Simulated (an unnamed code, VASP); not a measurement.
Nb3Sn: VASP beside the unnamed code

Contents of INCAR:

```
  ALGO = All
  EDIFF = 1E-7
  EDIFFG = -0.04
  ENCUT = 590
  GGA = PE
  GGA_COMPAT = F
  IBRION = 2
  ISEARCH = 1
  ISIF = 3
  ISMEAR = 0
  KPAR = 4
  LASPH = T
  LCHARG = F
  LREAL = F
  LWAVE = F
  NELM = 300
  NELMIN = 4
  NSW = 90
  PREC = Accurate
  SIGMA = 0.1
```

The input KPOINTS:

```
k-points
0
Gamma
  4 4 4
```

POSCAR

```
Nb3Sn
1.0
    4.1778318120      0.0000000000      0.0000000000
    0.0000000000      4.1778318120      0.0000000000
    0.0000000000      0.0000000000      4.1778318120
Nb Sn
3 1
Direct
    0.0000000000      0.5000000000      0.5000000000
    0.5000000000      0.0000000000      0.5000000000
    0.5000000000      0.5000000000      0.0000000000
    0.0000000000      0.0000000000      0.0000000000
```

Input for the unnamed code:

```yaml
crystal:
  lattice:
    - [4.177831812, 0.0, 0.0]
    - [0.0, 4.177831812, 0.0]
    - [0.0, 0.0, 4.177831812]
  atoms:
    - { symbol: Nb, position: [0.0, 0.5, 0.5] }
    - { symbol: Nb, position: [0.5, 0.0, 0.5] }
    - { symbol: Nb, position: [0.5, 0.5, 0.0] }
    - { symbol: Sn, position: [0.0, 0.0, 0.0] }
basis:
  ecutwfc: 420
kpoints:
  mp_grid: { grid: [4, 4, 4] }
hamiltonian:
  xc: pbe
scf:
  occupations: { method: gaussian, width: 0.1 }
  lower_state_search: "off"
output:
  forces: true
  stress: true
  eigenvalues: true
relax:
  adjacent_minimum: "off"
  f_tol: 0.04
  max_steps: 70
  cell: { stress_tol: 0.4 }
```

Alike in both runs: task relaxation of cell and atoms; functional PBE; k mesh 4 × 4 × 4; occupations gaussian, width 0.1 eV; no spin polarisation.

|  | VASP | unnamed code |
| --- | --- | --- |
| version | VASP 6.6.1 | unnamed code |
| potentials or method | VASP PAW PBE potentials, release 64 (Nb_sv, Sn_d) | scalar-relativistic, plane waves, PAW |
| plane-wave cutoff (eV) | 590 | 420 |
| valence electrons in the cell | 53 | 53 |

|  | VASP | unnamed code | unnamed code less VASP |
| --- | --- | --- | --- |
| gap on the k mesh at the Fermi level, each at its own relaxed structure (eV) | none | none | - |
| relaxed volume (Å³/atom) | 18.91 | 18.93 | +0.019 |
| relaxed length of the cell vector where the two differ most in proportion (Å) | 4.229 | 4.230 | +0.0014 |

A gap of «none» marks a metal or a gap that the smearing closes.

The k mesh is coarse, so the values compare programs but aren't converged.

Time and hardware:

|  | VASP | unnamed code |
| --- | --- | --- |
| wall time | not given | 8.5 s |
| run on | 4 cores (one MPI rank each) | 1 thread |
| processor | Intel Xeon Platinum 8488C (Sapphire Rapids) | Arm Neoverse V1 |
| launch command | `mpirun -np 4 vasp_std > vasp.out` | `dft run input.yaml --threads 1 --pin off --max-ram 2560MiB --backend cpu --events-out ev --progress --plain --runs-dir out` |

Each run was timed once on a host shared with other jobs, which can slow it. The unnamed code's time covers its whole relaxation, of 5 steps. The unnamed code was a development build. These times show the scale of the cost.
